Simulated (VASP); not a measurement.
A run of VASP 6.6.1:

File INCAR:

```
SYSTEM = C
ALGO     = Normal         ! electronic algorithm
EDIFF    = 1E-6           ! SCF threshold, eV
ENCUT    = 520            ! plane-wave cutoff, eV
GGA      = PE             ! functional
ISIF     = 2              ! what is computed and relaxed
ISMEAR   = -1             ! smearing method
LASPH    = .TRUE.         ! aspherical terms in the spheres
LCHARG   = .FALSE.        ! write CHGCAR
LREAL    = .FALSE.        ! projectors in reciprocal space
LWAVE    = .FALSE.        ! write WAVECAR
NBANDS   = 11             ! bands
NELM     = 100            ! most SCF steps
PREC     = Accurate       ! precision mode
SIGMA    = 0.05           ! smearing width, eV
```

The input KPOINTS:

```
k-points
0
G
  18 18 18
  0 0 0
```

POSCAR

```
C
1.0
    0.0000000000      2.1270000000      3.4484400000
    1.2280000000      0.0000000000      3.4484400000
    1.2280000000      2.1270000000      0.0000000000
C
2
Direct
    0.1666700000      0.8333300000      0.1666700000
    0.8333300000      0.1666700000      0.8333300000
```

Potentials or basis: VASP PAW PBE potentials, release 64 (C).

Run with:

```console
$ cat potpaw_PBE.64/C/POTCAR > POTCAR
$ mpirun -np 1 vasp_std > vasp.out
```

Hardware: 1 thread of Intel(R) Xeon(R) 6975P-C (Granite Rapids), with other jobs on the host.

Task: How long does it take, and how much memory?

Result: Run time: 76 s on 1 thread of Intel(R) Xeon(R) 6975P-C (Granite Rapids), on a shared host, peak memory 0.24 GiB. Counts: scf iterations 11, k points 865.
